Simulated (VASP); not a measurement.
HfO2, 6 atoms in the cell. Symmetry: P4_2/nmc, No. 137, tetragonal system. The conventional cell has a = 3.605 Å, b = 3.605 Å, c = 5.265 Å, α = 90.00°, β = 90.00°, γ = 90.00°. Hf (site symmetry -4m2) has 8 O at 2.07 to 2.42 Å within 2.7 Å. O (site symmetry 2mm) has 4 Hf at 2.07 to 2.42 Å and 6 O at 2.62 to 2.63 Å within 2.7 Å. 

* Program: VASP 6.6.1
* Task: single point
* Functional: PBE
* Potentials or basis: VASP PAW PBE potentials, release 64 (Hf_pv, O)
* Cutoff: 600 eV
* k mesh: 6 × 6 × 4
* Occupations: gaussian, width 0.02 eV
* Spin: no spin polarisation
* Dipole correction: no
* Further INCAR settings: ALGO = Normal; EDIFF = 1e-06; NBANDS = 31

Potentials or basis: VASP PAW PBE potentials, release 64 (Hf_pv, O).

The run is started by

```console
$ cat potpaw_PBE.64/Hf_pv/POTCAR potpaw_PBE.64/O/POTCAR > POTCAR
$ mpirun -np 1 vasp_std > vasp.out
```

Hardware: 1 thread of Intel(R) Xeon(R) Processor (Emerald Rapids) (shared host).

Task: Estimate the wall time of this run.

Result: Run time: 75 s on 1 thread of Intel(R) Xeon(R) Processor (Emerald Rapids) (shared host), peak memory 0.22 GiB. Counts: scf iterations 14, k points 30.
